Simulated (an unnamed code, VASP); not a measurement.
**Two plane-wave programs on SrOs**

```xyz
2
Lattice="3.0053 0.0000 0.0000 0.0000 3.0053 0.0000 0.0000 0.0000 4.7927" Properties=species:S:1:pos:R:3 pbc="T T T"
Sr    1.5026    1.5026    2.3963
Os    0.0000    0.0000    0.0000
```

Alike in both runs: functional PBE; k mesh 18 × 18 × 12; occupations gaussian, width 0.1 eV; no spin polarisation.

The unnamed code relaxed the structure, and its values are those at the end. VASP's run is a single point on that final structure, the one shown.

|  | VASP | unnamed code |
| --- | --- | --- |
| version | VASP 6.6.1 | unnamed code |
| potentials or method | VASP PAW PBE potentials, release 64 (Sr_sv, Os) | scalar-relativistic, plane waves, PAW |
| plane-wave cutoff (eV) | 520 | 420 |
| valence electrons in the cell | 18 | 26 |

The unnamed code gave:

```
gap on the k mesh at the Fermi level (eV) : none
pressure (GPa)                            : 0.0
```

What did VASP give for the same quantities?

gap on the k mesh at the Fermi level (eV): none; pressure (GPa): 0.4.

A gap of «none» marks a metal or a gap that the smearing closes. With one functional, cell and mesh, what is left measures potentials, basis and numerics. VASP's potentials hold 18 valence electrons a cell and the unnamed code's 26, so a difference there can come from the potentials and not from the codes.

Spin-orbit coupling is off throughout.

Run times:

|  | unnamed code | VASP |
| --- | --- | --- |
| wall time | 73 s | not given |
| run on | 1 thread | 1 core |
| processor | Arm Neoverse V2 | Intel Xeon 6975P-C (Granite Rapids) |
| launch command | `dft run input.yaml --threads 1 --pin off --max-ram 2560MiB --backend cpu --events-out ev --progress --plain --runs-dir out` | `mpirun -np 1 vasp_std > vasp.out` |

Each time is that of a single run on a host shared with other jobs, which can slow it. The unnamed code's time covers its whole relaxation, of 5 steps. The unnamed code was a development build. These times show the scale of the cost.
